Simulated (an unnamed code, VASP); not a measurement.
**KCr in VASP and in the unnamed code**

```xyz
2
Lattice="3.6669 0.0000 0.0000 0.0000 3.6669 0.0000 0.0000 0.0000 3.6669" Properties=species:S:1:pos:R:3 pbc="T T T"
Cr    0.0000    0.0000    0.0000
K     1.8335    1.8335    1.8335
```

Alike in both runs: task single point; functional PBE; k mesh 5 × 5 × 5; no spin polarisation.

|  | VASP | unnamed code |
| --- | --- | --- |
| version | VASP 6.6.1 | unnamed code |
| potentials or method | VASP PAW PBE potentials, release 64 (Cr_pv, K_sv), cutoff 500 eV | PAW plane waves |
| occupations | fermi-dirac, width 0.1 eV | fermi-dirac |
| valence electrons in the cell | 21 | 23 |

|  | VASP | unnamed code | unnamed code less VASP |
| --- | --- | --- | --- |
| gap on the k mesh at the Fermi level (eV) | none | none | - |
| pressure (GPa) | 2.6 | 2.6 | -0.04 |

A gap of «none» marks a metal or a gap that the smearing closes. VASP's potentials hold 21 valence electrons a cell and the unnamed code's 23, so a difference there can come from the potentials and not from the codes.

Time and hardware:

- unnamed code: 0.62 s of wall time on 1 thread of an Arm Neoverse V2, started by `dft run input.yaml --threads 1 --pin off --max-ram 2560MiB --backend cpu --events-out ev --progress --plain --runs-dir out`.

Each time is that of a single run on a shared host, so it is rough. A run may also have computed things that aren't shown. The unnamed code was a development build.
